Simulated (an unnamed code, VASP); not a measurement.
**One calculation of Pd, two programs**

```xyz
1
Lattice="0.0000 1.9377 1.9377 1.9377 0.0000 1.9377 1.9377 1.9377 0.0000" Properties=species:S:1:pos:R:3 pbc="T T T"
Pd    0.0000    0.0000    0.0000
```

Alike in both runs: functional PBEsol; k mesh 18 × 18 × 18; occupations fermi-dirac, width 0.05 eV; no spin polarisation.

The unnamed code relaxed the structure, and its values are those at the end. VASP's run is a single point on that final structure, the one shown.

|  | VASP | unnamed code |
| --- | --- | --- |
| version | VASP 6.6.1 | unnamed code |
| potentials or method | VASP PAW PBE potentials, release 64 (Pd) | PAW with the unnamed code's default frozen-core files, scalar-relativistic |
| plane-wave cutoff (eV) | 500 | 420 |
| valence electrons in the cell | 10 | 18 |

```csv
,VASP,unnamed code,unnamed code less VASP
pressure (GPa),-0.3,0.0,+0.28
```

VASP's potentials were made for PBE, not for PBEsol. VASP's potentials hold 10 valence electrons a cell and the unnamed code's 18, so a difference there can come from the potentials and not from the codes.

Cost of the runs:

|  | unnamed code | VASP |
| --- | --- | --- |
| wall time | 5.5 s | not given |
| run on | 1 thread | 1 core |
| processor | Arm Neoverse V2 | Intel Xeon 8259CL |
| launch command | `dft run input.yaml --threads 1 --pin off --max-ram 3584MiB --backend cpu --events-out ev --progress --plain --runs-dir out` | `mpirun -np 1 vasp_std > vasp.out` |

Each time is that of a single run on a shared host, so it is rough. The unnamed code's time covers its whole relaxation, of 4 steps. The unnamed code was a development build.
